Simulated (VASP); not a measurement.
# Pb (I4/mmm) in VASP: single point with PBEsol

Aim: the single point of Pb with PBEsol.

Program: VASP 6.6.1. These are calculated values, not measurements. Logs are shortened: lines on timing, memory, paths and dates and some standing lists are left out, and cuts for length are marked.

## (1) The cell of the first run

It takes space group I4/mmm (No. 139, tetragonal). Conventional cell: a = 4.150 Å, b = 4.150 Å, c = 3.477 Å, α = 90.00°, β = 90.00°, γ = 90.00°. Pb (site symmetry 4/mmm) has 14 Pb at 3.41 to 4.15 Å within 4.5 Å.

## (2) Single point, PBEsol

Contents of INCAR:

```
SYSTEM = Pb
ALGO = Fast
EDIFF = 1E-7
ENCUT = 520
GGA = PS
ISIF = 2
ISMEAR = 0
LASPH = .True.
LCHARG = .False.
LREAL = .False.
LWAVE = .False.
NBANDS = 13
NELM = 60
PREC = Accurate
SIGMA = 0.1
```

Contents of KPOINTS:

```
k-points
0
Gamma
  10 10 10
  0 0 0
```

Contents of POSCAR:

```
Pb
1.0
   -2.0752056886      2.0752056886      1.7384026216
    2.0752056886     -2.0752056886      1.7384026216
    2.0752056886      2.0752056886     -1.7384026216
Pb
1
Direct
    0.0000000000      0.0000000000      0.0000000000
```

Potentials or basis: VASP PAW PBE potentials, release 64 (Pb_d).

On the command line:

```
> cat potpaw_PBE.64/Pb_d/POTCAR > POTCAR
> mpirun -np 1 vasp_std > vasp.out
```

OUTCAR:

```text
SYSTEM = Pb
   EDIFF = 1E-7
   ENCUT = 520
   GGA = PS
   ISIF = 2
   ISMEAR = 0
   LASPH = .True.
   LREAL = .False.
   NELM = 60
   PREC = Accurate

 ion  position               nearest neighbor table
   1  0.000  0.000  0.000-

  LATTYP: Found a body centered tetragonal cell.
 ALAT       =     4.1504113772
 C/A-ratio  =     0.8377013571

  Lattice vectors:

 A1 = (  -2.0752056886,   2.0752056886,   1.7384026216)
 A2 = (   2.0752056886,  -2.0752056886,   1.7384026216)
 A3 = (   2.0752056886,   2.0752056886,  -1.7384026216)

Analysis of symmetry for initial positions (statically):
=====================================================================
 Subroutine PRICEL returns:
 Original cell was already a primitive cell.

 Routine SETGRP: Setting up the symmetry group for a
 body centered tetragonal supercell.

 Subroutine GETGRP returns: Found 16 space group operations
 (whereof 16 operations were pure point group operations)
 out of a pool of 16 trial point group operations.

The static configuration has the point symmetry D_4h.

Analysis of symmetry for dynamics (positions and initial velocities):
=====================================================================
 Subroutine PRICEL returns:
 Original cell was already a primitive cell.

 Routine SETGRP: Setting up the symmetry group for a
 body centered tetragonal supercell.

 Subroutine GETGRP returns: Found 16 space group operations
 (whereof 16 operations were pure point group operations)
 out of a pool of 16 trial point group operations.

The dynamic configuration has the point symmetry D_4h.

 Subroutine INISYM returns: Found 16 space group operations
 (whereof 16 operations are pure point group operations),
 and found     1 'primitive' translations

----------------------------------------------------------------------------------------

                                     Primitive cell

  volume of cell :      29.9456

  direct lattice vectors                    reciprocal lattice vectors
    -2.075205689  2.075205689  1.738402622     0.000000000  0.240939972  0.287620367
     2.075205689 -2.075205689  1.738402622     0.240939972  0.000000000  0.287620367
     2.075205689  2.075205689 -1.738402622     0.240939972  0.240939972  0.000000000

  length of vectors
     3.411011723  3.411011723  3.411011723     0.375203339  0.375203339  0.340740576

  position of ions in fractional coordinates (direct lattice)
     0.000000000  0.000000000  0.000000000

  ion indices of the primitive-cell ions
   primitive index   ion index
                 1           1

----------------------------------------------------------------------------------------

 KPOINTS: k-points

Automatic generation of k-mesh.
 Grid dimensions read from file:
 generate k-points for:   10   10   10

 Generating k-lattice:

  Cartesian coordinates                     Fractional coordinates (reciprocal lattice)
     0.000000000  0.024093997  0.028762037     0.100000000  0.000000000 -0.000000000
     0.024093997  0.000000000  0.028762037     0.000000000  0.100000000 -0.000000000
     0.024093997  0.024093997  0.000000000     0.000000000  0.000000000  0.100000000

  Length of vectors
     0.037520334  0.037520334  0.034074058

  Shift w.r.t. Gamma in fractional coordinates (k-lattice)
     0.000000000  0.000000000  0.000000000

 Subroutine IBZKPT returns following result:
 ===========================================

 Found    102 irreducible k-points:

 Following reciprocal coordinates:
            Coordinates               Weight
  0.000000  0.000000  0.000000      1.000000
  0.100000 -0.000000  0.000000      8.000000
  0.200000 -0.000000  0.000000      8.000000
  0.300000  0.000000  0.000000      8.000000
  0.400000  0.000000 -0.000000      8.000000
  0.500000  0.000000 -0.000000      4.000000
[... 16 lines left out ...]
  0.300000  0.300000  0.000000      8.000000
  0.400000  0.300000  0.000000     16.000000
 [... further k-points ...]
   k-points           NKPTS =    102   k-points in BZ     NKDIM =    102   number of bands    NBANDS=     13
   number of dos      NEDOS =    301   number of ions     NIONS =      1
   total plane-waves  NPLWV =  21952
   dimension x,y,z NGX =    28 NGY =   28 NGZ =   28
   dimension x,y,z NGXF=    56 NGYF=   56 NGZF=   56
   ions per type =               1
   NGX,Y,Z   is equivalent  to a cutoff of  13.65, 13.65, 13.65 a.u.
   NGXF,Y,Z  is equivalent  to a cutoff of  27.29, 27.29, 27.29 a.u.
 SYSTEM =  Pb
   PREC   = accura    normal or accurate (medium, high low for compatibility)
   ISTART =      0    job   : 0-new  1-cont  2-samecut
   ICHARG =      2    charge: 1-file 2-atom 10-const
   ISPIN  =      1    spin polarized calculation?
   LNONCOLLINEAR =      F non collinear calculations
   LSORBIT =      F    spin-orbit coupling
   LASPH  =      T    aspherical Exc in radial PAW
   ENCUT  =  520.0 eV  38.22 Ry    6.18 a.u.   6.34  6.34  6.34*2*pi/ulx,y,z
   NELM   =     60;   NELMIN=  2; NELMDL= -5     # of ELM steps
   EDIFF  = 0.1E-06   stopping-criterion for ELM
   LREAL  =      F    real-space projection
   EDIFFG = 0.1E-05   stopping-criterion for IOM
   NSW    =      0    number of steps for IOM
   IBRION =     -1    ionic relax: 0-MD 1-quasi-New 2-CG
   NFREE  =      0    steps in history (QN), initial steepest desc. (CG)
   ISIF   =      2    stress and relaxation
   ISYM   =      2    0-nonsym 1-usesym 2-fastsym
   POTIM  = 0.5000    time-step for ionic-motion
   TEBEG  =    0.0;   TEEND  =   0.0 temperature during run
   PSTRESS=    0.0 pullay stress
   NELECT =      14.0000    total number of electrons
   NUPDOWN=      -1.0000    fix difference up-down
   EMIN   =  10.00;   EMAX   =-10.00  energy-range for DOS
   EFERMI =   0.00;   METHOD = LEGACY
   ISMEAR =     0;   SIGMA  =   0.10  broadening in eV -4-tet -1-fermi 0-gaus
   EFERMI_NEDOS =   21; number of points for ismear=-14 and -15
   IALGO  =     68    algorithm
   IMIX   =      4    mixing-type and parameters
     AMIX     =   0.40;   BMIX     =  1.00
     AMIX_MAG =   1.60;   BMIX_MAG =  1.00
  volume/ion in A,a.u.               =      29.95       202.08
  Fermi-wavevector in a.u.,A,eV,Ry     =   1.270593  2.401074 21.965352  1.614408
  Thomas-Fermi vector in A             =   2.403572
   LORBIT       =      0    0 simple, 1 ext, 2 COOP (PROOUT), +10 PAW based schemes
   GGA     = PS    functional components
   LHFCALC =     F    Hartree Fock is set to
   AEXX    =    0.0000 exact exchange contribution
   IVDW    =     0    specifies the selected vdW correction
   LEPSILON=     F    determine dielectric tensor
   LRPA    =     F    only Hartree local field effects (RPA)
 non-spin polarized calculation
 RMM-DIIS sequential band-by-band and
 Gauss-broadening in eV      SIGMA  =   0.10
  energy-cutoff  :      520.00
  volume of cell :       29.95
 maximum number of plane-waves:       820
 NGX is ok and might be reduce to    28
   NGX = 13   NGY = 13   NGZ = 13

 number of electron      14.0000003 magnetization

 Free energy of the ion-electron system (eV)
  ---------------------------------------------------
  ext. energy  EPLUGINS =         0.00000000
  ---------------------------------------------------
  free energy    TOTEN  =        -3.96863371 eV

  energy without entropy =       -3.96561085  energy(sigma->0) =       -3.96712228

 E-fermi :   7.2072     XC(G=0): -10.3961

 val. band max:        7.2062892036   @ k =   0.4000   0.2000   0.0000
 cond. band min:       7.2480788764   @ k =   0.4000   0.3000   0.1000
 fundamental gap:      0.0417896728
 Fermi energy:         7.2072140274

 k-point     1 :       0.0000    0.0000    0.0000
  band No.  band energies     occupation
      1      -9.8758      2.00000
      2      -9.7408      2.00000
      3      -9.7408      2.00000
      4      -9.6913      2.00000
      5      -9.5208      2.00000
      6      -4.6384      2.00000
      7      13.9812      0.00000
      8      13.9812      0.00000
      9      16.1756      0.00000
     10      17.9536      0.00000
     11      18.6520      0.00000
     12      18.6520      0.00000
     13      18.6693      0.00000

 k-point     2 :       0.1000   -0.0000    0.0000
  band No.  band energies     occupation
      1      -9.8599      2.00000
      2      -9.7405      2.00000
      3      -9.7325      2.00000
      4      -9.6734      2.00000
      5      -9.5310      2.00000
      6      -4.4147      2.00000
      7      13.0925      0.00000
      8      13.4239      0.00000
      9      14.7214      0.00000
     10      17.6182      0.00000
     11      17.9496      0.00000
     12      19.0536      0.00000
     13      19.4707      0.00000

 k-point     3 :       0.2000   -0.0000    0.0000
  band No.  band energies     occupation
      1      -9.8568      2.00000
      2      -9.7518      2.00000
      3      -9.6708      2.00000
      4      -9.6206      2.00000
      5      -9.5547      2.00000
      6      -3.7422      2.00000
      7      10.4836      0.00000
      8      12.3117      0.00000
      9      13.1474      0.00000
     10      16.2017      0.00000
     11      16.9059      0.00000
     12      19.3991      0.00000
     13      21.1683      0.00000
[... 305 lines left out ...]
 k-point    23 :       0.3000    0.3000    0.0000
  band No.  band energies     occupation
      1      -9.8645      2.00000
      2      -9.7057      2.00000
      3      -9.5932      2.00000
      4      -9.5885      2.00000
      5      -9.4781      2.00000
      6       0.1648      2.00000
      7       4.5308      2.00000
      8       6.0358      2.00000
      9      11.0753      0.00000
     10      16.3644      0.00000
     11      17.4828      0.00000
     12      22.3768      0.00000
     13      22.6559      0.00000

 k-point    24 :       0.4000    0.3000    0.0000
  band No.  band energies     occupation
      1      -9.8375      2.00000
      2      -9.6857      2.00000
      3      -9.6324      2.00000
      4      -9.5651      2.00000
      5      -9.5307      2.00000
      6      -0.3070      2.00000
      7       4.7907      2.00000
      8       6.2194      2.00000
      9      11.6449      0.00000
     10      16.4658      0.00000
     11      18.3591      0.00000
     12      22.1828      0.00000
     13      22.9981      0.00000

 [... further k-points ...]
[... 5 lines left out ...]
  --------------------------------------------------------------------------------------
  -------------------------------------------------------------------------------------
  Total        0.0535180      0.0535180      0.0016574      0.0000000     -0.0000000      0.0000000
  in kB        2.8633715      2.8633715      0.0886759      0.0000000     -0.0000000      0.0000000
  external PRESSURE =       1.9384730 kB  Pullay stress =       0.0000000 kB

 VOLUME and BASIS-vectors are now :
 -----------------------------------------------------------------------------
  energy-cutoff  :      520.00
  volume of cell :       29.95
      direct lattice vectors                 reciprocal lattice vectors
    -2.075205689  2.075205689  1.738402622     0.000000000  0.240939972  0.287620367
     2.075205689 -2.075205689  1.738402622     0.240939972  0.000000000  0.287620367
     2.075205689  2.075205689 -1.738402622     0.240939972  0.240939972  0.000000000

 POSITION                                       TOTAL-FORCE (eV/Angst)
 -----------------------------------------------------------------------------------
      0.00000      0.00000      0.00000        -0.000000     -0.000000      0.000000
 -----------------------------------------------------------------------------------
    total drift:                               -0.000000     -0.000000     -0.000000

  FREE ENERGIE OF THE ION-ELECTRON SYSTEM (eV)
  ---------------------------------------------------
  free  energy   TOTEN  =        -3.9686337086 eV

  energy  without entropy=       -3.9656108494  energy(sigma->0) =       -3.96712228
```

Run time: 44 s. Hardware: 1 thread of Intel Xeon Platinum 8259CL at 2.50GHz (Skylake/Cascade Lake), shared host; peak memory 0.17 GiB.

Results:

```yaml
Free_energy: -3.9686 eV
Pressure: 0.2 GPa
Band_gap_on_the_k_mesh: zero (band 7 reaches 13.98 eV, above the bottom of band 8 at 5.50 eV)
```

Caveat: the PAW data sets were made with another functional, which shifts forces and pressure a little; spin-orbit coupling is left out, which moves the levels of the heavy elements.
